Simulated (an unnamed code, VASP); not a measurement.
**InSe in VASP and in the unnamed code**

```xyz
4
Lattice="5.8399 -2.0417 0.1086 5.8399 2.0417 0.1086 -1.6383 0.0000 4.1071" Properties=species:S:1:pos:R:3 pbc="T T T"
In   -0.2625    0.0000    4.0542
In   10.3041    0.0000    0.2702
Se    3.4564    0.0000    1.5840
Se    6.5852    0.0000    2.7404
```

Alike in both runs: functional LDA; k mesh 8 × 8 × 6; occupations gaussian, width 0.02 eV; no spin polarisation.

The unnamed code relaxed the structure, and its values are those at the end. VASP's run is a single point on that final structure, the one shown.

|  | VASP | unnamed code |
| --- | --- | --- |
| version | VASP 6.6.1 | unnamed code |
| potentials or method | VASP PAW LDA potentials, release 64 (In_d, Se) | scalar-relativistic, plane waves, PAW |
| plane-wave cutoff (eV) | 500 | 420 |
| valence electrons in the cell | 38 | 58 |

```csv
,VASP,unnamed code,unnamed code less VASP
gap on the k mesh at the Fermi level (eV),0.50,0.49,-0.009
least direct gap on the mesh (eV),0.98,0.97,-0.007
pressure (GPa),0.2,0.0,-0.19
rms of the force components (eV/Å),0.011,0.001,-0.0109
```

The unnamed code warns that its potentials were made for another functional, while VASP's fit it. LDA's correlation is that of Perdew and Zunger in VASP and of Perdew and Wang (1992) in the unnamed code. VASP's potentials hold 38 valence electrons a cell and the unnamed code's 58, so a difference there can come from the potentials and not from the codes.

Cost of the runs:

- unnamed code: 128 s of wall time on 2 threads of an Intel Xeon at 2.3 GHz, started by `dft run input.yaml --threads 2 --pin off --max-ram 6144MiB --backend cpu --events-out ev --progress --plain --runs-dir out`.

Each run was timed once on a shared host, so it is rough. The unnamed code's time covers its whole relaxation, of 15 steps. The unnamed code was a development build. These times show the scale of the cost.
